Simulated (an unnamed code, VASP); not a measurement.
## Cu3O2 in VASP and in the unnamed code

INCAR

```
SYSTEM = Cu3O2
  PREC = Accurate
  ENCUT = 520
  EDIFF = 1E-7
  ISMEAR = 0
  SIGMA = 0.15
  LREAL = .FALSE.
  LASPH = .TRUE.
  NELM = 80
  ALGO = Normal
  ISIF = 2
  LWAVE = .FALSE.
  LCHARG = .FALSE.
  GGA = PE
  NBANDS = 30
```

The input KPOINTS:

```
regular mesh
0
G
  14 14 14
  0 0 0
```

File POSCAR:

```
Cu3O2
1.0
   -2.0130000000      2.0130000000      3.7686000000
    2.0130000000     -2.0130000000      3.7686000000
    2.0130000000      2.0130000000     -3.7686000000
Cu O
3 2
Direct
    0.2500000000      0.7500000000      0.5000000000
    0.7500000000      0.2500000000      0.5000000000
    0.0000000000      0.0000000000      0.0000000000
    0.0000000000      0.5000000000      0.5000000000
    0.5000000000      0.0000000000      0.5000000000
```

Input for the unnamed code:

```yaml
crystal:
  lattice:
    - [-2.013, 2.013, 3.7686]
    - [2.013, -2.013, 3.7686]
    - [2.013, 2.013, -3.7686]
  atoms:
    - { symbol: Cu, position: [0.25, 0.75, 0.5] }
    - { symbol: Cu, position: [0.75, 0.25, 0.5] }
    - { symbol: Cu, position: [0.0, 0.0, 0.0] }
    - { symbol: O, position: [0.0, 0.5, 0.5] }
    - { symbol: O, position: [0.5, 0.0, 0.5] }
basis:
  ecutwfc: 520.0
kpoints:
  mp_grid: { grid: [14, 14, 14] }
hamiltonian:
  xc: pbe
  pseudopotentials: { kind: paw, paw: { folder: soft_1 } }
scf:
  occupations: { method: gaussian, width: 0.15 }
output:
  forces: true
  stress: true
  eigenvalues: true
```

Alike in both runs: task single point; functional PBE; k mesh 14 × 14 × 14; occupations gaussian, width 0.15 eV; no spin polarisation.

```csv
,VASP,unnamed code
version,VASP 6.6.1,unnamed code
potentials or method,"VASP PAW PBE potentials, release 64 (Cu, O)","scalar-relativistic, plane waves, PAW"
plane-wave cutoff (eV),520,520
valence electrons in the cell,45,69
```

The unnamed code gave:

* gap on the k mesh at the Fermi level (eV): none
* pressure (GPa): -3.3
* traceless stress, the component that is largest in VASP (GPa): -6.69

Q: What did VASP give for the same quantities?

A: gap on the k mesh at the Fermi level (eV): none; pressure (GPa): -2.7; traceless stress, the component that is largest in VASP (GPa): -6.17.

A gap of «none» marks a metal or a gap that the smearing closes. VASP's potentials hold 45 valence electrons a cell and the unnamed code's 69, so a difference there can come from the potentials and not from the codes.

Cost of the runs:

- unnamed code: 14 s of wall time on 4 threads of an Arm Neoverse V2, started by `dft run input.yaml --threads 4 --pin off --max-ram 8192MiB --backend cpu --events-out ev --progress --plain --runs-dir out`.

Each run was timed once on a host shared with other jobs, which can slow it. A time includes anything else that the run computed. The unnamed code was a development build.
